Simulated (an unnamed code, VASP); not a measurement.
## Li2S: VASP beside the unnamed code

File INCAR:

```
SYSTEM = Li2S
ALGO = Normal
EDIFF = 1E-6
ENCUT = 750
GGA = PE
GGA_COMPAT = .FALSE.
ISIF = 2
ISMEAR = 0
LASPH = .TRUE.
LCHARG = .FALSE.
LREAL = .FALSE.
LWAVE = .FALSE.
NBANDS = 13
NELM = 120
PREC = Accurate
SIGMA = 0.01
```

The input KPOINTS:

```
k-points
0
G
  4 4 4
  0 0 0
```

POSCAR

```
Li2S
1.0
    0.0006900000      2.8385200000      2.8748800000
    2.8289000000     -0.0325400000      2.9081100000
    2.8066300000      2.8494700000     -0.0102600000
Li S
2 1
Direct
    0.2135824654      0.2749205477      0.2577941795
    0.7345200000      0.7468200000      0.7911200000
    0.0220700000      0.0121600000      0.0014900000
```

Input for the unnamed code:

```yaml
crystal:
  lattice:
    - [0.00069, 2.83852, 2.87488]
    - [2.8289, -0.03254, 2.90811]
    - [2.80663, 2.84947, -0.01026]
  atoms:
    - { symbol: Li, position: [0.2135824654446805, 0.2749205477178933, 0.257794179482046] }
    - { symbol: Li, position: [0.73452, 0.74682, 0.79112] }
    - { symbol: S, position: [0.02207, 0.01216, 0.00149] }
basis:
  ecutwfc: 540.0
  xc_grid: 2
kpoints:
  mp_grid:
    grid: [4, 4, 4]
hamiltonian:
  xc: pbe
scf:
  convergence:
    dr2_threshold: 1.0e-09
  occupations:
    method: fixed
output:
  forces: true
  stress: true
```

Alike in both runs: task single point; functional PBE; k mesh 4 × 4 × 4; no spin polarisation.

```csv
,VASP,unnamed code
version,VASP 6.6.1,unnamed code
potentials or method,"VASP PAW PBE potentials, release 64 (Li_sv, S), cutoff 750 eV","plane waves, PAW"
occupations,"gaussian, width 0.01 eV",fixed
valence electrons in the cell,12,12
```

|  | VASP | unnamed code | unnamed code less VASP |
| --- | --- | --- | --- |
| pressure (GPa) | 0.3 | 0.5 | +0.12 |
| traceless stress, the component that is largest in VASP (GPa) | -1.11 | -1.11 | 0.000 |
| rms of the force components (eV/Å) | 0.272 | 0.270 | -0.0019 |

Atom by atom the forces differ by 0.002 eV/Å (rms over components). The unnamed code's warnings: stress scf threshold loose.

The k mesh is coarse, so the values compare programs but aren't converged.
